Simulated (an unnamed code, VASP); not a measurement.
**Two plane-wave programs on Zr**

```
Zr
1.0
     3.14397    0.00000    0.00000
    -1.57198    2.72275    0.00000
     0.00000    0.00000    5.08946
Zr
2
Cartesian
  0.0000 1.8152 1.2724
  1.5720 0.9076 3.8171
```

Alike in both runs: task single point; functional LDA; k mesh 6 × 6 × 3; occupations fermi-dirac, width 0.1 eV; no spin polarisation.

|  | VASP | unnamed code |
| --- | --- | --- |
| version | VASP 6.6.1 | unnamed code |
| potentials or method | VASP PAW LDA potentials, release 64 (Zr_sv), cutoff 520 eV | plane waves (420 eV) with PAW, scalar-relativistic |
| valence electrons in the cell | 24 | 24 |

|  | VASP | unnamed code | unnamed code less VASP |
| --- | --- | --- | --- |
| pressure (GPa) | 0.4 | 0.3 | -0.09 |
| traceless stress, the component that is largest in VASP (GPa) | -0.40 | -0.43 | -0.023 |

LDA's correlation is that of Perdew and Zunger in VASP and of Perdew and Wang (1992) in the unnamed code.

The k mesh is coarse, so the values compare programs but aren't converged.

Run times:

|  | VASP | unnamed code |
| --- | --- | --- |
| wall time | not given | 0.53 s |
| run on | 1 core | 2 threads |
| processor | AMD EPYC 7R13 (Zen 3) | Arm Neoverse V2 |
| launch command | `mpirun -np 1 vasp_std > vasp.out` | `dft run input.yaml --threads 2 --pin off --max-ram 5120MiB --backend cpu --events-out ev --progress --plain --runs-dir out` |

Each run was timed once on a host shared with other jobs, which can slow it. A run may also have computed things that aren't shown. The unnamed code was a development build. These times show the scale of the cost.
